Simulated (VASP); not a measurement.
Ag:

```
CELL_PARAMETERS angstrom
1.55151 0.89576 2.00350
-1.55151 0.89576 2.00350
0.00000 -1.79152 2.00350
ATOMIC_POSITIONS crystal
Ag 0.00000 0.00000 0.00000
```

| Property | Result |
| --- | --- |
| Program | VASP 6.6.1 |
| Task | relaxation of cell and atoms |
| Functional | PBEsol |
| Potentials or basis | VASP PAW PBE potentials, release 64 (Ag) |
| Cutoff | 500 eV |
| k mesh | 9 × 9 × 9 |
| Occupations | gaussian, width 0.1 eV |
| Spin | no spin polarisation |

At the start: pressure 5.6 GPa; volume 16.71 Å³/atom.

**Question.** Where does the relaxation end?

**Answer.** Over 8 steps the energy falls by 181.6 meV/atom and the volume is 16.59 Å³/atom (-0.7 %); space group Fm-3m (No. 225, to 0.05 Å).

The path:
| step | energy change (eV) | largest force (eV/Å) | pressure (GPa) | volume (Å³) |
| --- | --- | --- | --- | --- |
| 1 | 0.0000 | 0.0000 | 5.58 | 16.71 |
| 2 | -0.0708 | 0.0000 | -5.74 | 18.11 |
| 3 | -0.0710 | 0.0000 | -6.42 | 18.23 |
| 4 | -0.1584 | 0.0000 | -4.99 | 17.45 |
| 5 | -0.1768 | 0.0000 | -3.16 | 17.06 |
| 6 | -0.1781 | 0.0000 | -2.44 | 16.95 |
| 7 | -0.1806 | 0.0000 | 1.36 | 16.41 |
| 8 | -0.1816 | 0.0000 | -0.01 | 16.59 |

Final structure:
```
Ag
1.0
     1.43220    0.82688    2.33509
    -1.43220    0.82688    2.33509
     0.00000   -1.65376    2.33509
Ag
1
Cartesian
  -1.4322 0.8269 2.3351
```

Caveat: the PAW data sets were made with another functional, which shifts forces and pressure a little.

The PBEsol cell relaxation behind this took 93 s of wall time on one MPI rank of Intel Xeon 8259CL. Launch command: `mpirun -np 1 vasp_std > vasp.out`. The host was shared with other jobs, which can slow a run.
